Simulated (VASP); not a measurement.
A run of VASP 6.6.1 is set up as follows.

Contents of INCAR:

```
SYSTEM = Ni
ALGO = Normal ; EDIFF = 1E-6
ENCUT = 520 ; GGA = RP
ISIF = 2 ; ISMEAR = -1
LASPH = .TRUE. ; LCHARG = .FALSE.
LREAL = .FALSE. ; LWAVE = .FALSE.
NBANDS = 22 ; NELM = 100
PREC = Accurate ; SIGMA = 0.1
```

The input KPOINTS:

```
k-points
0
G
  10 10 15
  0 0 0
```

File POSCAR:

```
Ni
1.0
    3.9775797987      0.0000000000      0.0000000000
   -1.9887898993      3.4446851512      0.0000000000
    0.0000000000      0.0000000000      2.3941985779
Ni
3
Direct
    0.0000000000      1.0000000000      0.0000000000
    0.3333333333      0.6666666667      0.5000000000
    0.6666666667      0.3333333333      0.5000000000
```

Potentials or basis: VASP PAW PBE potentials, release 64 (Ni).

The run is started by

```bash
$ cat potpaw_PBE.64/Ni/POTCAR > POTCAR
$ mpirun -np 1 vasp_std > vasp.out
```

(1) Estimate the band gap on the k mesh.

(2) Estimate the pressure.

## Answers

(1) zero (band 15 reaches 9.70 eV, above the bottom of band 16 at 9.12 eV).

(2) 7.9 GPa.

Caveat: the PAW data sets were made with another functional, which shifts forces and pressure a little; the run has no spin polarisation.

Timing: the RPBE single point behind this (3 atoms in its input) took 70 s of wall time on one MPI rank of Intel Xeon Platinum 8259CL (Skylake/Cascade Lake). The host was shared with other jobs, which can slow a run.
